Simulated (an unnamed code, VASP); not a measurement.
**MgS: VASP beside the unnamed code**

Contents of POSCAR:

```
MgS
1.0
    3.8614752238      0.0000000000      0.0000000000
   -1.9307376119      3.3441356398      0.0000000000
    0.0000000000      0.0000000000      6.4542161908
Mg S
2 2
Direct
    0.6666666667      0.3333333333      0.5019370272
    0.3333333333      0.6666666667      1.0019370272
    0.3333333333      0.6666666667      0.3730619728
    0.6666666667      0.3333333333      0.8730619728
```

The input INCAR.step1:

```
SYSTEM = MgS
  PREC = Accurate
  ENCUT = 520
  EDIFF = 1E-5
  ISMEAR = 0
  SIGMA = 0.01
  LREAL = .False.
  LASPH = .True.
  NELM = 80
  ALGO = Normal
  ISIF = 2
  LWAVE = .True.
  LCHARG = .False.
  GGA = PE
  NBANDS = 16
```

Contents of INCAR.step2:

```
SYSTEM = MgS
  PREC = Accurate
  ENCUT = 520
  EDIFF = 1E-7
  ISMEAR = 0
  SIGMA = 0.01
  LREAL = .False.
  LASPH = .True.
  NELM = 80
  ALGO = Normal
  ISIF = 2
  LWAVE = .False.
  LCHARG = .False.
  GGA = PE
  LHFCALC = .True.
  HFSCREEN = 0.2079
  PRECFOCK = Normal
  ISTART = 1
  NBANDS = 16
```

Contents of KPOINTS:

```
regular mesh
0
Gamma
  6 6 4
  0 0 0
```

Input for the unnamed code:

```yaml
crystal:
  lattice:
    - [3.8614752238, 0.0, 0.0]
    - [-1.9307376119, 3.3441356398, 0.0]
    - [0.0, 0.0, 6.4542161908]
  atoms:
    - { symbol: Mg, position: [0.6666666667, 0.3333333333, 0.5019370272] }
    - { symbol: Mg, position: [0.3333333333, 0.6666666667, 1.0019370272] }
    - { symbol: S, position: [0.3333333333, 0.6666666667, 0.3730619728] }
    - { symbol: S, position: [0.6666666667, 0.3333333333, 0.8730619728] }
kpoints:
  mp_grid: { grid: [6, 6, 4] }
  band_path:
    path:
      - [0.0, 0.0, 0.0]
      - [0.5, 0.0, 0.0]
      - [0.3333333333, 0.3333333333, 0.0]
      - [0.0, 0.0, 0.5]
      - [0.5, 0.0, 0.5]
      - [0.3333333333, 0.3333333333, 0.5]
    npoints: 1
hamiltonian:
  xc: hse06
scf:
  occupations: { method: fixed }
  n_extra_bands: 5
output:
  forces: true
  stress: true
  eigenvalues: true
  write_density: true
  write_potential: true
  elf: true
  volumetric_format: npy
```

Change from the starting cell: biaxial_xy strain -4.2%.

Alike in both runs: task single point; functional HSE06; k mesh 6 × 6 × 4; no spin polarisation.

```csv
,VASP,unnamed code
version,VASP 6.6.1,unnamed code
potentials or method,"VASP PAW PBE potentials, release 64 (Mg, S)","plane waves, PAW"
plane-wave cutoff (eV),520,420
occupations,"gaussian, width 0.01 eV",fixed
valence electrons in the cell,16,32
```

VASP gave:

| Item | Value |
| --- | --- |
| gap on the k mesh at the Fermi level (eV) | 4.97 |
| pressure (GPa) | 5.9 |
| traceless stress, the component that is largest in VASP (GPa) | -1.55 |

Problem. What did the unnamed code give for the same quantities?

Solution. gap on the k mesh at the Fermi level (eV): 4.98; pressure (GPa): 6.0; traceless stress, the component that is largest in VASP (GPa): -1.55.

VASP's potentials hold 16 valence electrons a cell and the unnamed code's 32, so a difference there can come from the potentials and not from the codes. The unnamed code's warnings: stress exchange threshold loose, stress scf threshold loose.

Run times:

|  | VASP | unnamed code |
| --- | --- | --- |
| wall time | not given | 26 s |
| run on | 1 core | 4 threads |
| processor | Intel Xeon Platinum 8488C (Sapphire Rapids) | Intel Xeon 6975P-C (Granite Rapids) |
| launch command | `mpirun -np 1 vasp_std > vasp.out` | `dft run input.yaml --threads 4 --pin off --max-ram 4608MiB --backend cpu --events-out ev --progress --plain --runs-dir out` |

Each time is that of a single run on a host shared with other jobs, which can slow it. A time includes anything else that the run computed. The unnamed code was a development build.
